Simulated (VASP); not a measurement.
The system is Ag.

```
Ag
1.0
     0.00000    2.04275    2.04275
     2.04275    0.00000    2.04275
     2.04275    2.04275    0.00000
Ag
1
Cartesian
  0.0000 0.0000 0.0000
```

Base run:

| Item | Value |
| --- | --- |
| Program | VASP 6.6.1 |
| Functional | PBE |
| Potentials or basis | VASP PAW PBE potentials, release 64 (Ag) |
| Cutoff | 500 eV |
| k mesh | 14 × 14 × 14 |
| Occupations | gaussian, width 0.1 eV |
| Spin | no spin polarisation |

Its results: band gap on the k mesh zero (an odd number of electrons rules out a gap without spin polarisation); pressure 4.6 GPa.

The run is repeated on the same cell with these changes: k mesh from 14 × 14 × 14 to 6 × 6 × 6. What comes out?

Band gap on the k mesh zero (an odd number of electrons rules out a gap without spin polarisation); pressure 5.3 GPa.

Caveats: some runs use coarse meshes; the cell stands under pressure (at least some runs).

Timing: of two timed runs behind this (PBE single point), the shorter took 2.2 s of wall time and the longer 6.7 s, on one MPI rank of Intel Xeon 8481C. Launch command: `mpirun -np 1 vasp_std > vasp.out`. The hosts were shared with other jobs.
